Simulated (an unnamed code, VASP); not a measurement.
**One calculation of Y, two programs**

```
Y
1.0
     3.67867    0.00000    0.00000
    -1.83934    3.18582    0.00000
     0.00000    0.00000    5.74692
Y
2
Direct
  0.33333 0.66667 0.25000
  0.66667 0.33333 0.75000
```

Alike in both runs: functional r2SCAN; k mesh 18 × 18 × 10; occupations fermi-dirac, width 0.15 eV; no spin polarisation.

The unnamed code relaxed the structure, and its values are those at the end. VASP's run is a single point on that final structure, the one shown.

|  | VASP | unnamed code |
| --- | --- | --- |
| version | VASP 6.6.1 | unnamed code |
| potentials or method | VASP PAW PBE potentials, release 64 (Y_sv) | scalar-relativistic, plane waves, PAW |
| plane-wave cutoff (eV) | 520 | 600 |
| valence electrons in the cell | 22 | 22 |

```csv
,VASP,unnamed code,unnamed code less VASP
gap on the k mesh at the Fermi level (eV),none,none,-
pressure (GPa),0.0,0.0,-0.01
```

VASP's potentials were made for PBE, not for r2SCAN. A gap of «none» marks a metal or a gap that the smearing closes.

Time and hardware:

|  | unnamed code | VASP |
| --- | --- | --- |
| wall time | 48 s | not given |
| run on | 4 threads | 1 core |
| processor | Arm Neoverse V1 | Intel Xeon Platinum 8488C (Sapphire Rapids) |
| launch command | `dft run input.yaml --threads 4 --pin off --max-ram 10240MiB --backend cpu --events-out ev --progress --plain --runs-dir out` | `mpirun -np 1 vasp_std > vasp.out` |

Each run was timed once on a host shared with other jobs, which can slow it. The unnamed code's time covers its whole relaxation, of 4 steps. The unnamed code was a development build. These times show the scale of the cost.
